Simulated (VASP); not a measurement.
# Na (Fd-3m) in VASP: a series of runs

Na is run at these levels: PBE; tasks: electric field gradients.

Everything below comes from runs of VASP 6.6.1. Logs are shortened: lines on timing, memory, paths and dates and some standing lists are left out, and cuts for length are marked.

## 1. The cell of the first run

Symmetry: Fd-3m, No. 227, cubic system. Conventional cell: a = 7.630 Å, b = 7.630 Å, c = 7.630 Å, α = 90.00°, β = 90.00°, γ = 90.00°. Na (site symmetry -43m) has 4 Na at 3.30 Å within 4.3 Å.

This isn't the form of Na at room conditions, which is bcc.

## 2. Electric field gradients, PBE (55.52 Å³/atom)

Contents of INCAR:

```
SYSTEM = Na
PREC = Accurate
ENCUT = 400
EDIFF = 1E-8
ISMEAR = -1
SIGMA = 0.03
LREAL = .FALSE.
LASPH = .TRUE.
NELM = 120
ALGO = Normal
ISIF = 2
LWAVE = .FALSE.
LCHARG = .FALSE.
GGA = PE
LEFG = .TRUE.
NBANDS = 14
GGA_COMPAT = .FALSE.
```

Contents of KPOINTS:

```
regular mesh
0
G
  10 10 10
  0 0 0
```

Contents of POSCAR:

```
Na
1.0
    0.0000000000      3.8149177936      3.8149177936
    3.8149177936      0.0000000000      3.8149177936
    3.8149177936      3.8149177936      0.0000000000
Na
2
Direct
    0.0000000000      0.0000000000      0.0000000000
    0.2500000000      0.2500000000      0.2500000000
```

Potentials or basis: VASP PAW PBE potentials, release 64 (Na_pv).

Run with:

```bash
$ cat potpaw_PBE.64/Na_pv/POTCAR > POTCAR
$ mpirun -np 1 vasp_std > vasp.out
```

OUTCAR:

```text
SYSTEM = Na
   PREC = Accurate
   ENCUT = 400
   EDIFF = 1E-8
   ISMEAR = -1
   LREAL = .FALSE.
   LASPH = .TRUE.
   NELM = 120
   ISIF = 2
   GGA = PE

 ion  position               nearest neighbor table
   1  0.000  0.000  0.000-
   2  0.250  0.250  0.250-

  LATTYP: Found a face centered cubic cell.
 ALAT       =     7.6298355872

  Lattice vectors:

 A1 = (   0.0000000000,   3.8149177936,   3.8149177936)
 A2 = (   3.8149177936,   0.0000000000,   3.8149177936)
 A3 = (   3.8149177936,   3.8149177936,   0.0000000000)

Analysis of symmetry for initial positions (statically):
=====================================================================
 Subroutine PRICEL returns:
 Original cell was already a primitive cell.

 Routine SETGRP: Setting up the symmetry group for a
 face centered cubic supercell.

 Subroutine GETGRP returns: Found 48 space group operations
 (whereof 24 operations were pure point group operations)
 out of a pool of 48 trial point group operations.

The static configuration has the point symmetry T_d .
 The point group associated with its full space group is O_h .

Analysis of symmetry for dynamics (positions and initial velocities):
=====================================================================
 Subroutine PRICEL returns:
 Original cell was already a primitive cell.

 Routine SETGRP: Setting up the symmetry group for a
 face centered cubic supercell.

 Subroutine GETGRP returns: Found 48 space group operations
 (whereof 24 operations were pure point group operations)
 out of a pool of 48 trial point group operations.

The dynamic configuration has the point symmetry T_d .
 The point group associated with its full space group is O_h .

 Subroutine INISYM returns: Found 48 space group operations
 (whereof 24 operations are pure point group operations),
 and found     1 'primitive' translations

----------------------------------------------------------------------------------------

                                     Primitive cell

  volume of cell :     111.0416

  direct lattice vectors                    reciprocal lattice vectors
     0.000000000  3.814917794  3.814917794    -0.131064423  0.131064423  0.131064423
[... 136 lines left out ...]
 cond. band min:      -0.6090691421   @ k =   0.5000   0.5000   0.0000
 fundamental gap:      0.0432851523
 Fermi energy:        -0.6521848018

 k-point     1 :       0.0000    0.0000    0.0000
  band No.  band energies     occupation
      1     -26.0608      2.00000
      2     -26.0608      2.00000
      3     -26.0608      2.00000
      4     -26.0292      2.00000
      5     -26.0292      2.00000
      6     -26.0291      2.00000
      7      -3.1613      2.00000
      8       3.8728      0.00000
      9       3.8728      0.00000
     10       3.8728      0.00000
     11       4.2035      0.00000
     12       4.2035      0.00000
     13       4.2035      0.00000
     14       5.8491      0.00000
[... 377 lines left out ...]
      1     -26.0665      2.00000
      2     -26.0662      2.00000
      3     -26.0527      2.00000
      4     -26.0380      2.00000
      5     -26.0241      2.00000
      6     -26.0239      2.00000
      7      -1.8460      2.00000
      8       0.9860      0.00000
      9       1.3979      0.00000
     10       1.9741      0.00000
     11       2.6518      0.00000
     12       3.3331      0.00000
     13       6.7659      0.00000
     14       7.2430      0.00000

 [... further k-points ...]

------------------------ aborting loop because EDIFF is reached ----------------------------------------

  FORCE on cell =-STRESS in cart. coord.  units (eV):
  Direction    XX          YY          ZZ          XY          YZ          ZX
  --------------------------------------------------------------------------------------
  -------------------------------------------------------------------------------------
  Total       -0.1239874     -0.1239874     -0.1239874     -0.0000000     -0.0000000     -0.0000000
  in kB       -1.7889687     -1.7889687     -1.7889687     -0.0000000     -0.0000000     -0.0000000
  external PRESSURE =      -1.7889687 kB  Pullay stress =       0.0000000 kB

 VOLUME and BASIS-vectors are now :
 -----------------------------------------------------------------------------
  energy-cutoff  :      400.00
  volume of cell :      111.04
      direct lattice vectors                 reciprocal lattice vectors
     0.000000000  3.814917794  3.814917794    -0.131064423  0.131064423  0.131064423
     3.814917794  0.000000000  3.814917794     0.131064423 -0.131064423  0.131064423
     3.814917794  3.814917794  0.000000000     0.131064423  0.131064423 -0.131064423

 POSITION                                       TOTAL-FORCE (eV/Angst)
 -----------------------------------------------------------------------------------
      0.00000      0.00000      0.00000        -0.000000     -0.000000     -0.000000
      1.90746      1.90746      1.90746         0.000000      0.000000      0.000000
 -----------------------------------------------------------------------------------
    total drift:                                0.000000      0.000000      0.000000

  FREE ENERGIE OF THE ION-ELECTRON SYSTEM (eV)
  ---------------------------------------------------
  free  energy   TOTEN  =        -1.9491759115 eV

  energy  without entropy=       -1.9465177898  energy(sigma->0) =       -1.94784685

 Electric field gradients (V/A^2)
---------------------------------------------------------------------
 ion       V_xx      V_yy      V_zz      V_xy      V_xz      V_yz
---------------------------------------------------------------------
   1      -0.000    -0.000     0.000     0.005     0.005     0.005
   2      -0.000    -0.000     0.000     0.005     0.005     0.005
---------------------------------------------------------------------

 Electric field gradients after diagonalization (V/A^2)
 (convention: |V_zz| > |V_xx| > |V_yy|)
----------------------------------------------------------------------
 ion       V_xx      V_yy      V_zz     asymmetry (V_yy - V_xx)/ V_zz
----------------------------------------------------------------------
   1      -0.005    -0.005     0.009       0.000
   2      -0.005    -0.005     0.009       0.000
----------------------------------------------------------------------

           NMR quadrupolar parameters

 Cq : quadrupolar parameter    Cq=e*Q*V_zz/h
 eta: asymmetry parameters     (V_yy - V_xx)/ V_zz
 Q  : nuclear electric quadrupole moment in mb (millibarn)
----------------------------------------------------------------------
 ion       Cq(MHz)       eta       Q (mb)
----------------------------------------------------------------------
   1       0.000       0.000       1.000
   2       0.000       0.000       1.000
----------------------------------------------------------------------
```

stdout:

```text
POSCAR found type information on POSCAR Na
 POSCAR found :  1 types and       2 ions
 scaLAPACK will be used
 LDA part: xc-table for (Slater+PW92), standard interpolation
 POSCAR, INCAR and KPOINTS ok, starting setup
 FFT: planning ... GRIDC
 FFT: planning ... GRID_SOFT
 FFT: planning ... GRID
 WAVECAR not read
 entering main loop
ion   1

ion   2
```

It took 41 s on 1 thread of Intel Xeon (Emerald Rapids), shared host; peak memory 0.2 GiB.

What came out:

```yaml
Free_energy: -1.9492 eV
Pressure: -0.2 GPa
Band_gap_on_the_k_mesh: zero (bands 7 and 8 overlap by 0.62 eV)
Largest_electric_field_gradient_by_atom: under 0.05 V/Å² on every atom
```

Levels at points of the mesh, in eV from the Fermi level:
| k point | band 4 | band 5 | band 6 | band 7 | band 8 | band 9 | band 10 | band 11 |
| --- | --- | --- | --- | --- | --- | --- | --- | --- |
| (0.00, 0.00, 0.00) | -25.38 | -25.38 | -25.38 | -2.51 | 4.52 | 4.52 | 4.52 | 4.86 |
| (0.50, 0.00, 0.00) | -25.38 | -25.37 | -25.37 | -0.81 | -0.28 | 3.80 | 3.80 | 4.58 |
| (0.50, 0.50, 0.00) | -25.39 | -25.37 | -25.37 | 0.04 | 0.04 | 2.37 | 2.37 | 3.00 |

## 3. Electric field gradients, PBE (51.19 Å³/atom)

This run uses another cell than the first one, of 51.19 Å³/atom.

Contents of INCAR:

```
SYSTEM = Na
PREC     = Accurate       ! precision mode
ENCUT    = 400            ! plane-wave cutoff, eV
EDIFF    = 1E-8           ! SCF threshold, eV
ISMEAR   = -1             ! smearing method
SIGMA    = 0.03           ! smearing width, eV
LREAL    = .FALSE.        ! projectors in reciprocal space
LASPH    = .TRUE.         ! aspherical terms in the spheres
NELM     = 120            ! most SCF steps
ALGO     = Normal         ! electronic algorithm
ISIF     = 2              ! what is computed and relaxed
LWAVE    = .FALSE.        ! write WAVECAR
LCHARG   = .FALSE.        ! write CHGCAR
GGA      = PE             ! functional
LEFG     = .TRUE.       
NBANDS   = 14             ! bands
GGA_COMPAT= .FALSE.
```

Contents of KPOINTS:

```
Automatic mesh
0
G
  10 10 10
  0 0 0
```

Contents of POSCAR:

```
Na
1.0
    0.0000000000      3.7131120919      3.7131120919
    3.7131120919      0.0000000000      3.7131120919
    3.7131120919      3.7131120919      0.0000000000
Na
2
Direct
    0.0000000000      0.0000000000      0.0000000000
    0.2500000000      0.2500000000      0.2500000000
```

Potentials or basis: VASP PAW PBE potentials, release 64 (Na_pv).

Run with:

```bash
$ cat potpaw_PBE.64/Na_pv/POTCAR > POTCAR
$ mpirun -np 1 vasp_std > vasp.out
```

OUTCAR:

```text
SYSTEM = Na
   PREC = Accurate
   ENCUT = 400
   EDIFF = 1E-8
   ISMEAR = -1
   LREAL = .FALSE.
   LASPH = .TRUE.
   NELM = 120
   ISIF = 2
   GGA = PE

 ion  position               nearest neighbor table
   1  0.000  0.000  0.000-
   2  0.250  0.250  0.250-

  LATTYP: Found a face centered cubic cell.
 ALAT       =     7.4262241838

  Lattice vectors:

 A1 = (   0.0000000000,   3.7131120919,   3.7131120919)
 A2 = (   3.7131120919,   0.0000000000,   3.7131120919)
 A3 = (   3.7131120919,   3.7131120919,   0.0000000000)

Analysis of symmetry for initial positions (statically):
=====================================================================
 Subroutine PRICEL returns:
 Original cell was already a primitive cell.

 Routine SETGRP: Setting up the symmetry group for a
 face centered cubic supercell.

 Subroutine GETGRP returns: Found 48 space group operations
 (whereof 24 operations were pure point group operations)
 out of a pool of 48 trial point group operations.

The static configuration has the point symmetry T_d .
 The point group associated with its full space group is O_h .

Analysis of symmetry for dynamics (positions and initial velocities):
=====================================================================
 Subroutine PRICEL returns:
 Original cell was already a primitive cell.

 Routine SETGRP: Setting up the symmetry group for a
 face centered cubic supercell.

 Subroutine GETGRP returns: Found 48 space group operations
 (whereof 24 operations were pure point group operations)
 out of a pool of 48 trial point group operations.

The dynamic configuration has the point symmetry T_d .
[... 553 lines left out ...]
      6     -25.8418      2.00000
      7      -1.7361      2.00000
      8       1.2886      0.00000
      9       1.6415      0.00000
     10       2.2739      0.00000
     11       2.9517      0.00000
     12       3.6841      0.00000
     13       7.2845      0.00000
     14       7.8488      0.00000

 [... further k-points ...]

------------------------ aborting loop because EDIFF is reached ----------------------------------------

  FORCE on cell =-STRESS in cart. coord.  units (eV):
  Direction    XX          YY          ZZ          XY          YZ          ZX
  --------------------------------------------------------------------------------------
  -------------------------------------------------------------------------------------
  Total        0.0474528      0.0474528      0.0474528      0.0000000      0.0000000      0.0000000
  in kB        0.7425543      0.7425543      0.7425543      0.0000000      0.0000000      0.0000000
  external PRESSURE =       0.7425543 kB  Pullay stress =       0.0000000 kB

 VOLUME and BASIS-vectors are now :
 -----------------------------------------------------------------------------
  energy-cutoff  :      400.00
  volume of cell :      102.39
      direct lattice vectors                 reciprocal lattice vectors
     0.000000000  3.713112092  3.713112092    -0.134657933  0.134657933  0.134657933
     3.713112092  0.000000000  3.713112092     0.134657933 -0.134657933  0.134657933
     3.713112092  3.713112092  0.000000000     0.134657933  0.134657933 -0.134657933

 POSITION                                       TOTAL-FORCE (eV/Angst)
 -----------------------------------------------------------------------------------
      0.00000      0.00000      0.00000         0.000000      0.000000      0.000000
      1.85656      1.85656      1.85656        -0.000000     -0.000000     -0.000000
 -----------------------------------------------------------------------------------
    total drift:                                0.000000      0.000000      0.000000

  FREE ENERGIE OF THE ION-ELECTRON SYSTEM (eV)
  ---------------------------------------------------
  free  energy   TOTEN  =        -1.9456419147 eV

  energy  without entropy=       -1.9427957012  energy(sigma->0) =       -1.94421881

 Electric field gradients (V/A^2)
---------------------------------------------------------------------
 ion       V_xx      V_yy      V_zz      V_xy      V_xz      V_yz
---------------------------------------------------------------------
   1       0.000    -0.000    -0.000     0.005     0.005     0.005
   2       0.000    -0.000    -0.000     0.005     0.005     0.005
---------------------------------------------------------------------

 Electric field gradients after diagonalization (V/A^2)
 (convention: |V_zz| > |V_xx| > |V_yy|)
----------------------------------------------------------------------
 ion       V_xx      V_yy      V_zz     asymmetry (V_yy - V_xx)/ V_zz
----------------------------------------------------------------------
   1      -0.005    -0.005     0.010       0.000
   2      -0.005    -0.005     0.010       0.000
----------------------------------------------------------------------

           NMR quadrupolar parameters

 Cq : quadrupolar parameter    Cq=e*Q*V_zz/h
 eta: asymmetry parameters     (V_yy - V_xx)/ V_zz
 Q  : nuclear electric quadrupole moment in mb (millibarn)
----------------------------------------------------------------------
 ion       Cq(MHz)       eta       Q (mb)
----------------------------------------------------------------------
   1       0.000       0.000       1.000
   2       0.000       0.000       1.000
----------------------------------------------------------------------
```

OSZICAR:

```text
N       E                     dE             d eps       ncg     rms          rms(c)
DAV:   1     0.843947900944E+02    0.84395E+02   -0.66851E+03  1444   0.712E+02
DAV:   2     0.143371615215E+01   -0.82961E+02   -0.82442E+02  1364   0.235E+02
DAV:   3    -0.189817794081E+01   -0.33319E+01   -0.33294E+01  1682   0.569E+01
DAV:   4    -0.194761070742E+01   -0.49433E-01   -0.49431E-01  1484   0.732E+00
DAV:   5    -0.194880713474E+01   -0.11964E-02   -0.11964E-02  1706   0.119E+00    0.195E-01
DAV:   6    -0.194697486691E+01    0.18323E-02   -0.11246E-03  1702   0.348E-01    0.128E-01
DAV:   7    -0.194564102937E+01    0.13338E-02   -0.22022E-03  1748   0.361E-01    0.190E-02
DAV:   8    -0.194563913813E+01    0.18912E-05   -0.20100E-04  1640   0.190E-01    0.563E-03
DAV:   9    -0.194564040984E+01   -0.12717E-05   -0.48307E-06  1678   0.317E-02    0.253E-03
DAV:  10    -0.194564213153E+01   -0.17217E-05   -0.11960E-06  1472   0.109E-02    0.581E-04
DAV:  11    -0.194564200264E+01    0.12889E-06   -0.23794E-08  1532   0.189E-03    0.313E-04
DAV:  12    -0.194564191133E+01    0.91316E-07   -0.73975E-09  1528   0.938E-04    0.325E-05
DAV:  13    -0.194564191469E+01   -0.33624E-08   -0.13643E-10   808   0.973E-05
   1 F= -.19456419E+01 E0= -.19442188E+01  d E =-.284621E-02
```

It took 57 s on 1 thread of Intel Xeon (Emerald Rapids), shared host; peak memory 0.2 GiB.

Results:

```yaml
Free_energy: -1.9456 eV
Pressure: 0.1 GPa
Band_gap_on_the_k_mesh: zero (bands 7 and 8 overlap by 0.74 eV)
Largest_electric_field_gradient_by_atom: under 0.05 V/Å² on every atom
```

Levels at points of the mesh, in eV from the Fermi level:
| k point | band 4 | band 5 | band 6 | band 7 | band 8 | band 9 | band 10 | band 11 |
| --- | --- | --- | --- | --- | --- | --- | --- | --- |
| (0.00, 0.00, 0.00) | -25.39 | -25.39 | -25.39 | -2.67 | 4.75 | 4.75 | 4.75 | 5.06 |
| (0.50, 0.00, 0.00) | -25.39 | -25.38 | -25.38 | -0.84 | -0.36 | 4.01 | 4.01 | 4.72 |
| (0.50, 0.50, 0.00) | -25.41 | -25.38 | -25.38 | 0.04 | 0.04 | 2.47 | 2.47 | 3.10 |

(Part 1 of 2 ends here.)

The gap in the log of VASP goes by the Fermi energy; the results here count the filled bands.